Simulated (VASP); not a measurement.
A run of VASP 6.6.1 is set up as follows.

The input INCAR:

```
  PREC = Accurate
  ENCUT = 500
  EDIFF = 1E-6
  ISMEAR = -1
  SIGMA = 0.1
  LREAL = F
  LASPH = T
  NELM = 200
  ALGO = Normal
  ISIF = 2
  LWAVE = F
  LCHARG = F
  ISPIN = 2
  MAGMOM = 1.5 1.5 1.5 0
  LORBIT = 11
  LMAXMIX = 4
  GGA = PS
  NBANDS = 38
  GGA_COMPAT = F
```

KPOINTS

```
regular mesh
0
Gamma
  6 6 6
```

File POSCAR:

```
V3Ru
1.0
    0.0000000000      2.9766805900      2.9766805900
    2.9766805900      0.0000000000      2.9766805900
    2.9766805900      2.9766805900      0.0000000000
V Ru
3 1
Direct
    0.2500000000      0.2500000000      0.2500000000
    0.7500000000      0.7500000000      0.7500000000
    0.5000000000      0.5000000000      0.5000000000
    0.0000000000      0.0000000000      0.0000000000
```

Potentials or basis: VASP PAW PBE potentials, release 64 (V_sv, Ru_pv).

The run is started by

```bash
$ cat potpaw_PBE.64/V_sv/POTCAR potpaw_PBE.64/Ru_pv/POTCAR > POTCAR
$ mpirun -np 1 vasp_std > vasp.out
```

**Question.** What does it give for the pressure?

**Answer.** -5.3 GPa.

**Question.** What does it give for the net moment?

**Answer.** 0.00 μB per cell.

Caveat: the cell stands under tension; the moments typed at the start vanished in this run; the PAW data sets were made with another functional, which shifts forces and pressure a little.

Timing: the PBEsol single point behind this (4 atoms in its input) took 95 s of wall time on one MPI rank of Intel Xeon 8481C. The host was shared with other jobs, which can slow a run.
